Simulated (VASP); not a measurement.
# GaBPN (an interface model): single point with PBE+D4

GaBPN (an interface model):

```xyz
4
Lattice="3.2022 0.0000 0.0000 -1.6011 2.7732 0.0000 0.0000 0.0000 18.2000" Properties=species:S:1:pos:R:3 pbc="T T T"
Ga    0.0000    1.8488    7.3032
N     1.6011    0.9244    7.2889
B     0.0000    0.0000   10.9071
P     1.6011    0.9244   10.9009
```

```json
{
  "Program": "VASP 6.6.1",
  "Task": "single point",
  "Functional": "PBE",
  "Dispersion": "D4",
  "Potentials or basis": "VASP PAW PBE potentials, release 64 (Ga_d, N, B, P)",
  "Cutoff": "520 eV",
  "k mesh": "12 × 12 × 1",
  "Occupations": "gaussian, width 0.04 eV",
  "Spin": "no spin polarisation"
}
```

The band gap on the k mesh is 0.58 eV and the dispersion energy per atom is -0.213 eV.

Forces in eV/Å, atoms in the order of the input:
```
Ga   0.000  0.000 -0.002
N    0.000  0.000 -0.001
B    0.000  0.000  0.003
P    0.000  0.000  0.001
```

Levels at points of the mesh, in eV from the valence-band top:
```
           k point  band 10  band 11  band 12  band 13  band 14  band 15  band 16  band 17
(0.00, 0.00, 0.00)    -1.91    -1.91    -0.83    -0.83     1.78     4.02     4.41     4.41
(0.50, 0.00, 0.00)    -3.92    -2.63    -1.56    -0.72     1.11     2.58     4.38     4.75
```

Wall time 3.1 min on 1 thread of Oxide Virtual Turin-like Processor (shared host), peak memory 0.27 GiB.

Caveat: semilocal functionals underestimate gaps, and a narrow one can read as zero.
